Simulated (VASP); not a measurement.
**HfTe2H: single point with PBE+D3(BJ)**

Slab: HfTe2H, a slab with vacuum.

```
CELL_PARAMETERS angstrom
3.86552 0.00000 0.00000
-1.93276 3.34764 0.00000
0.00000 0.00000 20.70913
ATOMIC_POSITIONS crystal
Hf 0.00000 0.00000 0.28270
Te 0.33333 0.66667 0.37226
Te 0.33333 0.66667 0.19315
H 0.66667 0.33333 0.47849
```

```yaml
Program: VASP 6.6.1
Task: single point
Functional: PBE
Dispersion: D3(BJ)
Potentials_or_basis: VASP PAW PBE potentials, release 64 (Hf_pv, Te, H)
Cutoff: 400 eV
k_mesh: 9 × 9 × 1
Occupations: gaussian, width 0.05 eV
Spin: collinear spin, ferromagnetic start
Starting_moments: "[0.0, 0.0, 0.0, 1.0] μB"
```

```
Largest force                                         : 0.140 eV/Å
Band gap on the k mesh                                : 0.25 eV, indirect (least direct gap 0.67 eV)
Net moment                                            : 1.00 μB per cell
Site moments                                          : Hf +0.05; Te +0.01, +0.02; H +0.35 μB
Valence electrons inside the program's atomic spheres : Hf 8.16; Te 3.44, 3.45; H 0.38
Dispersion energy per atom                            : -0.250 eV
```

Forces on the atoms (eV/Å):
```
Hf   0.000  0.000  0.027
Te   0.000  0.000  0.086
Te   0.000  0.000  0.027
H    0.000  0.000 -0.140
```

Levels at points of the mesh, in eV from the valence-band top:
Spin up:
| k point | band 9 | band 10 | band 11 | band 12 | band 13 | band 14 | band 15 | band 16 |
| --- | --- | --- | --- | --- | --- | --- | --- | --- |
| (0.00, 0.00, 0.00) | -0.93 | -0.26 | -0.02 | -0.02 | 1.56 | 3.34 | 3.34 | 3.50 |
Spin down:
```tsv
k point	band 7	band 8	band 9	band 10	band 11	band 12	band 13	band 14	band 15	band 16
(0.00, 0.00, 0.00)	-1.18	-0.90	-0.90	0.00	0.00	1.12	2.55	3.36	3.36	3.52
```

It took 7.2 min on 1 thread of Intel Xeon 6975P-C, on a shared host, peak memory 0.46 GiB.

Caveat: spin-orbit coupling is left out, which moves the levels of the heavy elements.
